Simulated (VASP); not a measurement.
The system is SiF.

```
CELL_PARAMETERS angstrom
4.01015 0.00000 0.00000
-2.00508 3.47289 0.00000
0.00000 0.00000 6.32261
ATOMIC_POSITIONS crystal
Si 0.66667 0.33333 0.94426
Si 0.33333 0.66667 0.05574
F 0.66667 0.33333 0.68430
F 0.33333 0.66667 0.31570
```

| Quantity | Value |
| --- | --- |
| Program | VASP 6.6.1 |
| Task | relaxation of shape and atoms at fixed volume |
| Functional | PBE |
| Potentials or basis | VASP PAW PBE potentials, release 64 (Si, F) |
| Cutoff | 600 eV |
| k mesh | 12 × 12 × 6 |
| Occupations | gaussian, width 0.02 eV |
| Spin | no spin polarisation |

At the start: pressure -1.7 GPa; volume 22.01 Å³/atom.

Task: How do energy, volume and symmetry change on relaxing?

Result: Over 10 steps the energy falls by 2.4 meV/atom; space group P-3m1 (No. 164, to 0.1 Å) before and after.

Step by step:
```tsv
step	energy change (eV)	largest force (eV/Å)	pressure (GPa)	volume (Å³)
1	0.0000	0.2975	-1.68	88.05
2	0.0068	0.6231	-0.36	88.05
3	-0.0018	0.1345	-1.28	88.05
4	-0.0038	0.0659	-1.13	88.05
5	-0.0055	0.0734	-0.84	88.05
6	-0.0072	0.0530	-0.70	88.05
7	-0.0095	0.0231	-0.28	88.05
8	-0.0096	0.0261	-0.25	88.05
9	-0.0086	0.1693	-0.53	88.05
10	-0.0096	0.0067	-0.28	88.05
```

Final structure:
```
Si F
1.0
     3.97261    0.00000    0.00000
    -1.98630    3.44038    0.00000
     0.00000    0.00000    6.44268
Si F
2 2
Direct
  0.66667 0.33333 0.94609
  0.33333 0.66667 0.05391
  0.66667 0.33333 0.69240
  0.33333 0.66667 0.30760
```

Cost: the PBE cell relaxation behind this (4 atoms in its input) took 5.3 min (wall time) on one MPI rank of Intel Xeon 6975P-C (Granite Rapids). Launch command: `mpirun -np 1 vasp_std > vasp.out`. The host was shared with other jobs, which can slow a run.
